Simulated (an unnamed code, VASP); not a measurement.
One calculation of CdS, two programs

```
Cd S
1.0
     4.13217   -0.77500   -0.16513
    -1.37160    3.93031    0.55997
     0.12701   -0.97717    6.72354
Cd S
2 2
Direct
  0.78145 0.84341 0.67489
  0.11171 0.50931 0.17483
  0.11505 0.51163 0.79709
  0.77744 0.84389 0.29724
```

Alike in both runs: functional PBE; k mesh 4 × 4 × 4; occupations gaussian, width 0.1 eV; no spin polarisation.

The unnamed code relaxed the structure, and its values are those at the end. VASP's run is a single point on that final structure, the one shown.

```csv
,VASP,unnamed code
version,VASP 6.6.1,unnamed code
potentials or method,"VASP PAW PBE potentials, release 64 (Cd, S)","scalar-relativistic, plane waves, PAW"
plane-wave cutoff (eV),520,420
valence electrons in the cell,36,52
```

The unnamed code gave:

```
gap on the k mesh at the Fermi level (eV) : 1.11
least direct gap on the mesh (eV)         : 1.11
pressure (GPa)                            : 0.1
```

**Question.** What did VASP give for the same quantities?

**Answer.** gap on the k mesh at the Fermi level (eV): 1.11; least direct gap on the mesh (eV): 1.11; pressure (GPa): 0.4.

VASP's potentials hold 36 valence electrons a cell and the unnamed code's 52, so a difference there can come from the potentials and not from the codes.

The k mesh is coarse, so the values compare programs but aren't converged.

Cost of the runs:

|  | unnamed code | VASP |
| --- | --- | --- |
| wall time | 213 s | not given |
| run on | 1 thread | 1 core |
| processor | Arm Neoverse V1 | Intel Xeon Platinum 8259CL (Skylake/Cascade Lake) |
| launch command | `dft run input.yaml --threads 1 --pin off --max-ram 2560MiB --backend cpu --events-out ev --progress --plain --runs-dir out` | `mpirun -np 1 vasp_std > vasp.out` |

Each time is that of a single run on a shared host, so it is rough. The unnamed code's time covers its whole relaxation, of 20 steps. The unnamed code was a development build.
